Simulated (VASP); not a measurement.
**H3C2N: single point with PBE+D3(BJ)**

System: H3C2N.

```
C N H
1.0
     8.05175    0.00000    0.00000
     0.00000    8.05175    0.00000
     0.00000    0.00000    8.05175
C N H
12 6 18
Cartesian
  5.8366 4.9358 4.2582
  5.9027 5.3777 5.6215
  6.3328 0.4707 4.1274
  5.1493 0.0391 3.3546
  2.7700 4.6114 2.5801
  1.8270 4.9879 3.6455
  0.9246 7.3866 0.8112
  1.6209 8.6240 0.9842
  0.9001 3.5718 6.9795
  0.9938 2.2947 6.1917
  5.2704 2.4080 7.8262
  4.7078 2.5879 6.5150
  6.0937 5.8304 6.6637
  4.3649 -0.6397 2.7884
  1.0834 5.2611 4.4979
  2.2192 9.5825 1.2184
  0.9370 1.3096 5.5655
  4.2310 2.6360 5.4518
  5.5792 3.9101 4.3457
  5.0667 5.4409 3.6436
  6.8752 5.0501 3.8768
  6.3530 1.5120 4.4698
  6.3085 -0.0806 5.0771
  7.2699 0.2639 3.6182
  3.3122 3.6629 2.8171
  2.2410 4.4706 1.6075
  3.5008 5.4390 2.4597
  0.0061 7.3657 0.2790
  1.5797 6.7758 0.1088
  0.6913 6.9261 1.8119
  1.8885 3.8963 7.4011
  0.4229 4.3571 6.3289
  0.1409 3.2661 7.7512
  5.8085 3.2594 8.1380
  4.5360 2.1828 8.5765
  5.9136 1.5274 7.7809
```

```
Program                : VASP 6.6.1
Task                   : single point
Functional             : PBE
Dispersion             : D3(BJ)
Potentials or basis    : VASP PAW PBE potentials, release 64 (C, N, H)
Cutoff                 : 520 eV
k mesh                 : 1 × 1 × 1
Occupations            : fermi-dirac, width 0.05 eV
Spin                   : no spin polarisation
Dipole correction      : no
Further INCAR settings : LREAL = Auto; ALGO = Normal; EDIFF = 1e-06; NBANDS = 72
```

```yaml
Pressure: -0.2 GPa
Largest_force: 1.955 eV/Å
Band_gap_on_the_k_mesh: 5.99 eV
Dispersion_energy_per_atom: -0.045 eV
```

Forces on the atoms (eV/Å):
```
C    0.573  0.538 -0.177
C   -0.160  0.392 -1.348
C   -0.824  0.266  0.365
C    0.020 -1.209 -0.358
C   -0.020 -0.055 -0.003
C    0.661 -0.569 -0.759
C    1.165 -1.569  0.066
C   -0.849 -0.422  0.087
C   -0.762 -1.208 -0.418
C    0.076  1.053  0.179
C   -0.035 -1.045 -0.517
C   -0.601 -0.184 -0.148
N    0.123  0.454  1.803
N    0.918  1.527  0.650
N   -0.150  0.287 -0.169
N    0.677  1.147  0.072
N    0.040  0.243  0.277
N    0.047  0.076  0.147
H   -0.236 -1.334 -0.440
H    0.522  0.022  0.397
H   -0.497 -0.021 -0.193
H   -0.269  0.105 -0.495
H    0.121 -0.282 -0.076
H    0.166 -0.169 -0.235
H   -0.515  0.489  0.036
H    0.168  0.032  0.610
H   -0.331 -0.202 -0.032
H   -1.217  0.771 -0.663
H   -0.432  0.065  1.121
H    0.644  0.055 -0.745
H   -0.868 -0.343 -0.308
H    0.669 -0.533  0.523
H    0.807  0.650 -0.011
H    0.896  1.239  0.334
H   -0.924 -0.131  0.388
H    0.397 -0.136  0.039
```

Stress tensor (GPa, compression positive):
```
-0.71  0.09  0.04
 0.09  0.61 -0.30
 0.04 -0.30 -0.35
```

Levels at points of the mesh, in eV from the valence-band top:
```
           k point  band 46  band 47  band 48  band 49  band 50  band 51
(0.00, 0.00, 0.00)    -0.16    -0.12     0.00     5.99     6.49     6.71
```

Run time: 120 s on 1 thread of Intel(R) Xeon(R) Processor (Emerald Rapids), with other jobs on the host, peak memory 0.47 GiB.

Caveat: the k points lie up to 0.78 Å⁻¹ apart.
